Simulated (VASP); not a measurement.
Write the native input for VASP 6.6.1 that does the following.

- Task: single point
- Functional: PBE
- Potentials or basis: VASP PAW PBE potentials, release 64 (Ga_d, N)
- Cutoff: 520 eV
- k mesh: 12 × 12 × 12
- Occupations: gaussian, width 0.05 eV
- Spin: no spin polarisation
- Dipole correction: no
- Further INCAR settings: ALGO = Normal; EDIFF = 1e-07; NBANDS = 16

The structure of GaN lies in POSCAR:

```
GaN
1.0
   -0.9464109504      1.8928219009      1.8928219009
    1.8928219009     -0.9464109504      1.8928219009
    1.8928219009      1.8928219009     -0.9464109504
Ga N
1 1
Direct
    0.0000000000      0.0000000000      0.0000000000
    0.7500000000      0.7500000000      0.7500000000
```

This cell differs from its parent crystal: ratio of the length along [111] to the lengths across it x 0.5, volume and fractional coordinates fixed.

These files were run (other wordings do the same):

INCAR

```
SYSTEM = GaN
  ALGO = Normal
  EDIFF = 1E-7
  ENCUT = 520
  GGA = PE
  ISIF = 2
  ISMEAR = 0
  LASPH = .True.
  LCHARG = .True.
  LELF = .True.
  LREAL = .False.
  LVHAR = .True.
  LWAVE = .False.
  NBANDS = 16
  NELM = 80
  PREC = Accurate
  SIGMA = 0.05
```

KPOINTS

```
k-points
0
Gamma
  12 12 12
  0 0 0
```

Potentials or basis: VASP PAW PBE potentials, release 64 (Ga_d, N).

The run is started by

```console
$ cat potpaw_PBE.64/Ga_d/POTCAR potpaw_PBE.64/N/POTCAR > POTCAR
$ mpirun -np 1 vasp_std > vasp.out
```

It gave:

* Pressure: 200.5 GPa
* Largest force: 65.543 eV/Å
* Band gap on the k mesh: zero (band 9 reaches 5.83 eV, above the bottom of band 10 at 5.58 eV)

Caveat: forces of over 1 eV/Å act on the atoms, so gaps and moduli don't describe the material at rest.

Wall time 21 s on 1 thread of Intel(R) Xeon(R) 6975P-C (Granite Rapids), with other jobs on the host, peak memory 0.19 GiB.
